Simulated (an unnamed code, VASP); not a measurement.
# InSb3 in VASP and in the unnamed code

```
CELL_PARAMETERS angstrom
0.00000 3.72792 3.50425
3.72792 0.00000 3.50425
3.72792 3.72792 0.00000
ATOMIC_POSITIONS crystal
In 0.00000 0.00000 0.00000
Sb 0.25000 0.25000 0.25000
Sb 0.75000 0.75000 0.75000
Sb 0.50000 0.50000 0.50000
```

Change from the starting cell: strain -0.0600 x Voigt [0, 0, 1, 0, 0, 0], atoms carried along.

Alike in both runs: task single point; functional PBE; dispersion D3(BJ); k mesh 12 × 12 × 12; occupations gaussian, width 0.15 eV; no spin polarisation.

|  | VASP | unnamed code |
| --- | --- | --- |
| version | VASP 6.6.1 | unnamed code |
| potentials or method | VASP PAW PBE potentials, release 64 (In_d, Sb) | scalar-relativistic, plane waves, PAW |
| plane-wave cutoff (eV) | 520 | 420 |
| valence electrons in the cell | 28 | 58 |

```tsv
	VASP	unnamed code	unnamed code less VASP
gap on the k mesh at the Fermi level (eV)	none	none	-
pressure (GPa)	4.6	4.7	+0.07
traceless stress, the component that is largest in VASP (GPa)	0.78	0.78	-0.002
```

A gap of «none» marks a metal or a gap that the smearing closes. VASP's potentials hold 28 valence electrons a cell and the unnamed code's 58, so a difference there can come from the potentials and not from the codes.

Spin-orbit coupling is off throughout.

How long it took:

- unnamed code: 22 s of wall time on 1 thread of an Arm Neoverse V2, started by `dft run input.yaml --threads 1 --pin off --max-ram 2560MiB --backend cpu --events-out ev --progress --plain --runs-dir out`.

Each time is that of a single run on a host shared with other jobs, which can slow it. A time includes anything else that the run computed. The unnamed code was a development build. These times show the scale of the cost.
